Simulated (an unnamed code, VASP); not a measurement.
**SnP4: VASP beside the unnamed code**

Contents of INCAR:

```
ALGO     = Normal         # electronic algorithm
EDIFF    = 1E-7           # SCF threshold, eV
ENCUT    = 520            # plane-wave cutoff, eV
GGA      = PE             # functional
ISIF     = 2              # what is computed and relaxed
ISMEAR   = 0              # smearing method
LASPH    = T              # aspherical terms in the spheres
LCHARG   = T              # write CHGCAR
LELF     = T              # ELF
LREAL    = F              # projectors in reciprocal space
LVHAR    = T            
LWAVE    = F              # write WAVECAR
NBANDS   = 25             # bands
NELM     = 80             # most SCF steps
PREC     = Accurate       # precision mode
SIGMA    = 0.1            # smearing width, eV
```

Contents of KPOINTS:

```
k-points
0
Gamma
  6 6 6
```

The input POSCAR:

```
SnP4
1.0
   -3.3998171400      3.3998171400      2.1061257400
    3.3998171400     -3.3998171400      2.1061257400
    3.3998171400      3.3998171400     -2.1061257400
Sn P
1 4
Direct
    0.0000000000      0.0000000000      0.0000000000
    0.5998418600      0.8010417500      0.4008836200
    0.4001581400      0.1989582500      0.5991163800
    0.8010417500      0.4001581400      0.2011998900
    0.1989582500      0.5998418600      0.7988001100
```

Input for the unnamed code:

```yaml
crystal:
  lattice:
    - [-3.39981714, 3.39981714, 2.10612574]
    - [3.39981714, -3.39981714, 2.10612574]
    - [3.39981714, 3.39981714, -2.10612574]
  atoms:
    - { symbol: Sn, position: [0.0, 0.0, 0.0] }
    - { symbol: P, position: [0.59984186, 0.80104175, 0.40088362] }
    - { symbol: P, position: [0.40015814, 0.19895825, 0.59911638] }
    - { symbol: P, position: [0.80104175, 0.40015814, 0.20119989] }
    - { symbol: P, position: [0.19895825, 0.59984186, 0.79880011] }
basis:
  ecutwfc: 420
kpoints:
  mp_grid: { grid: [6, 6, 6] }
hamiltonian:
  xc: pbe
scf:
  occupations: { method: gaussian, width: 0.1 }
  lower_state_search: "off"
output:
  forces: true
  stress: true
  eigenvalues: true
```

Change from the starting cell: species swapped into the HoAu4 type (I4/m, No. 87).

Alike in both runs: task single point; functional PBE; k mesh 6 × 6 × 6; occupations gaussian, width 0.1 eV; no spin polarisation.

```csv
,VASP,unnamed code
version,VASP 6.6.1,unnamed code
potentials or method,"VASP PAW PBE potentials, release 64 (Sn_d, P)","scalar-relativistic, plane waves, PAW"
plane-wave cutoff (eV),520,420
valence electrons in the cell,34,34
```

|  | VASP | unnamed code | unnamed code less VASP |
| --- | --- | --- | --- |
| gap on the k mesh at the Fermi level (eV) | none | none | - |
| pressure (GPa) | -7.2 | -7.2 | +0.05 |
| traceless stress, the component that is largest in VASP (GPa) | -0.34 | -0.34 | +0.001 |
| rms of the force components (eV/Å) | 0.192 | 0.192 | -0.0001 |

Atom by atom the forces differ by 0.000 eV/Å (rms over components). A gap of «none» marks a metal or a gap that the smearing closes.

How long it took:

|  | VASP | unnamed code |
| --- | --- | --- |
| wall time | not given | 11 s |
| run on | 1 core | 1 thread |
| processor | virtual AMD Turin | Intel Xeon at 2.5 GHz (Skylake/Cascade Lake) |
| launch command | `mpirun -np 1 vasp_std > vasp.out` | `dft run input.yaml --threads 1 --pin off --max-ram 2560MiB --backend cpu --events-out ev --progress --plain --runs-dir out` |

Each time is that of a single run on a shared host, so it is rough. A run may also have computed things that aren't shown. The unnamed code was a development build.
